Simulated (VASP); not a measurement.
Set up this calculation in VASP 6.6.1, as the native input.

| Property | Result |
| --- | --- |
| Task | single point |
| Functional | HSE06 |
| Potentials or basis | VASP PAW PBE potentials, release 64 (Bi_d, Mg, K_sv) |
| Cutoff | 520 eV |
| k mesh | 3 × 3 × 1 |
| Occupations | fermi-dirac, width 0.0106 eV |
| Spin | no spin polarisation |
| Dipole correction | no |
| Grid for exact exchange (PRECFOCK) | Normal |
| Further INCAR settings | ALGO = Normal; EDIFF = 1e-06; NBANDS = 30 |
| Share of exact exchange | 0.25 |
| Screening parameter | 0.2079 1/Å |

The system is KMg2Bi2.

```
CELL_PARAMETERS angstrom
2.44309 4.23155 0.00000
-2.44309 4.23155 0.00000
0.00000 0.00000 8.26428
ATOMIC_POSITIONS crystal
Bi 0.33330 0.33340 0.26410
Bi 0.66670 0.66660 0.73590
Mg 0.33330 0.33340 0.62740
Mg 0.66670 0.66660 0.37260
K 0.00000 0.00000 0.00000
```

These files were run (other wordings do the same):

POSCAR

```
KMg2Bi2
1.0
    2.4430890000      4.2315510000      0.0000000000
   -2.4430890000      4.2315510000      0.0000000000
    0.0000000000      0.0000000000      8.2642760000
Bi Mg K
2 2 1
Direct
    0.3333000000      0.3334000000      0.2641000000
    0.6667000000      0.6666000000      0.7359000000
    0.3333000000      0.3334000000      0.6274000000
    0.6667000000      0.6666000000      0.3726000000
    0.0000000000      0.0000000000      0.0000000000
```

INCAR.step1

```
  ALGO = Normal
  EDIFF = 1E-5
  ENCUT = 520
  GGA = PE
  GGA_COMPAT = F
  ISIF = 2
  ISMEAR = -1
  LASPH = T
  LREAL = F
  LWAVE = T
  NBANDS = 30
  NELM = 120
  PREC = Accurate
  SIGMA = 0.0106
```

INCAR.step2

```
  ALGO = Normal
  EDIFF = 1E-6
  ENCUT = 520
  GGA = PE
  GGA_COMPAT = F
  HFSCREEN = 0.2079
  ISIF = 2
  ISMEAR = -1
  ISTART = 1
  LASPH = T
  LCHARG = T
  LELF = T
  LHFCALC = T
  LREAL = F
  LVHAR = T
  LWAVE = F
  NBANDS = 30
  NELM = 120
  PREC = Accurate
  PRECFOCK = Normal
  SIGMA = 0.0106
```

KPOINTS

```
k-points
0
Gamma
  3 3 1
```

Potentials or basis: VASP PAW PBE potentials, release 64 (Bi_d, Mg, K_sv).

Command:

```bash
$ cat potpaw_PBE.64/Bi_d/POTCAR potpaw_PBE.64/Mg/POTCAR potpaw_PBE.64/K_sv/POTCAR > POTCAR
$ cp INCAR.step1 INCAR
$ mpirun -np 1 vasp_std > vasp.out
$ cp INCAR.step2 INCAR
$ mpirun -np 1 vasp_std > vasp.out
```

Results of the run:

```
Pressure               : -0.5 GPa
Largest force          : 0.310 eV/Å
Band gap on the k mesh : zero (an odd number of electrons rules out a gap without spin polarisation)
```

Caveat: the k points lie up to 0.76 Å⁻¹ apart, too coarse for converged energies and pressures of a metal; the PAW data sets were made with another functional, which shifts forces and pressure a little; spin-orbit coupling is left out, which moves the levels of the heavy elements.

Wall time 5.5 min on 1 thread of Intel(R) Xeon(R) Platinum 8559C (Emerald Rapids), with other jobs on the host, peak memory 0.42 GiB.
